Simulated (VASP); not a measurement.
F6S: single point with r2SCAN

System: F6S, in a box.

```
F S
1.0
    13.23041    0.00000    0.00000
     0.00000   13.73041    0.00000
     0.00000    0.00000   14.23041
F S
6 1
Direct
  0.60144 0.54262 0.44773
  0.54174 0.55017 0.59602
  0.40295 0.46655 0.55169
  0.55805 0.40474 0.52388
  0.44634 0.60443 0.47554
  0.46265 0.45900 0.40340
  0.50219 0.50459 0.49971
```

```json
{"Program": "VASP 6.6.1", "Task": "single point", "Functional": "r2SCAN", "Potentials or basis": "VASP PAW PBE potentials, release 64 (F, S)", "Cutoff": "580 eV", "k mesh": "1 × 1 × 1", "Occupations": "gaussian, width 0.005 eV", "Spin": "no spin polarisation"}
```

```yaml
Largest_force: 0.585 eV/Å
Gap_between_the_frontier_levels: 7.39 eV
```

Forces in eV/Å, atoms in the order of the input:
```
F   -0.482 -0.194  0.269
F   -0.191 -0.226 -0.502
F    0.482  0.194 -0.269
F   -0.272  0.502 -0.127
F    0.272 -0.502  0.127
F    0.191  0.226  0.502
S    0.000  0.000  0.000
```

Levels at points of the mesh, in eV from the valence-band top:
```tsv
k point	band 22	band 23	band 24	band 25	band 26	band 27
(0.00, 0.00, 0.00)	0.00	0.00	0.00	7.39	10.77	11.44
```

It took 13 min on 1 thread of Intel Xeon 8481C (shared host), peak memory 2.2 GiB.

Caveat: the PAW data sets were made with another functional, which shifts forces and pressure a little.
